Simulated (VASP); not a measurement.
The system is MnSb.

```xyz
4
Lattice="4.1500 0.0000 0.0000 -2.0750 3.5940 0.0000 0.0000 0.0000 5.7800" Properties=species:S:1:pos:R:3 pbc="T T T"
Sb    2.0750    1.1980    4.3350
Sb    0.0000    2.3960    1.4450
Mn    0.0000    0.0000    2.8900
Mn    0.0000    0.0000    0.0000
```

```yaml
Program: VASP 6.6.1
Task: relaxation of cell and atoms
Functional: LDA
Potentials_or_basis: VASP PAW LDA potentials, release 64 (Sb, Mn_pv)
Cutoff: 600 eV
k_mesh: 7 × 7 × 5
Occupations: fermi-dirac, width 0.05 eV
Spin: collinear spin, ferromagnetic start
Starting_moments: "[0.0, 0.0, 4.0, 4.0] μB"
Hubbard_terms: Mn d U = 7.0 eV
```

At the start: pressure 5.3 GPa; volume 21.55 Å³/atom.

**Question.** Where does the relaxation end?

**Answer.** Over 6 steps the energy falls by 30.0 meV/atom and the volume is 23.25 Å³/atom (+7.9 %); space group P6_3/mmc (No. 194, to 0.1 Å) before and after; moment 8.36 μB per cell.

Step by step:
| step | energy change (eV) | largest force (eV/Å) | pressure (GPa) | volume (Å³) |
| --- | --- | --- | --- | --- |
| 1 | 0.0000 | 0.0000 | 5.31 | 86.21 |
| 2 | -0.1040 | 0.0000 | -1.48 | 95.42 |
| 3 | -0.1137 | 0.0000 | -0.13 | 93.17 |
| 4 | -0.1137 | 0.0000 | -0.22 | 93.31 |
| 5 | -0.1178 | 0.0000 | -0.16 | 93.19 |
| 6 | -0.1202 | 0.0000 | -0.05 | 92.98 |

Final structure:
```yaml
crystal:
  lattice:
    - [4.20285, 0.00000, 0.00000]
    - [-2.10142, 3.63977, 0.00000]
    - [0.00000, 0.00000, 6.07830]
  atoms:
    - { symbol: Sb, position: [0.66667, 0.33333, 0.75000] }
    - { symbol: Sb, position: [0.33333, 0.66667, 0.25000] }
    - { symbol: Mn, position: [0.00000, 0.00000, 0.50000] }
    - { symbol: Mn, position: [0.00000, 0.00000, 0.00000] }
```

Caveat: the run started ferromagnetic, and an antiferromagnetic order may lie lower in energy; the U is typed as a test and isn't derived for this compound.

Run time: the LDA+U cell relaxation behind this (4 atoms in its input) needed 5.8 min of wall time on one MPI rank of Intel Xeon 6975P-C (Granite Rapids). Launch command: `mpirun -np 1 vasp_std > vasp.out`. The host was shared, so the time is rough.
